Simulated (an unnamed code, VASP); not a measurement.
# Two plane-wave programs on MgO

```
Mg O
1.0
     3.20800    0.00000    0.00000
    -1.60400    2.77821    0.00000
     0.00000    0.00000   28.00000
Mg O
1 1
Direct
  0.33333 0.66667 0.51786
  0.66667 0.33333 0.48214
```

Alike in both runs: task single point; functional LDA; k mesh 9 × 9 × 1; occupations gaussian, width 0.02 eV; no spin polarisation.

```csv
,VASP,unnamed code
version,VASP 6.6.1,unnamed code
potentials or method,"VASP PAW LDA potentials, release 64 (Mg, O), cutoff 520 eV","scalar-relativistic, plane waves, PAW"
valence electrons in the cell,8,16
```

```tsv
	VASP	unnamed code	unnamed code less VASP
gap on the k mesh at the Fermi level (eV)	none	none	-
rms of the force components (eV/Å)	2.768	2.760	-0.0076
work function, face that differs most (eV)	2.76	2.71	-0.052
```

LDA's correlation is that of Perdew and Zunger in VASP and of Perdew and Wang (1992) in the unnamed code. Atom by atom the forces differ by 0.008 eV/Å (rms over components). A gap of «none» marks a metal or a gap that the smearing closes. VASP's potentials hold 8 valence electrons a cell and the unnamed code's 16, so a difference there can come from the potentials and not from the codes.

Time and hardware:

- unnamed code: 0.73 s of wall time on 4 threads of an Intel Xeon 6975P-C (Granite Rapids), started by `dft run input.yaml --threads 4 --pin off --max-ram 12288MiB --backend cpu --events-out ev --progress --plain --runs-dir out`.

Each time is that of a single run on a host shared with other jobs, which can slow it. A time includes anything else that the run computed. The unnamed code was a development build.
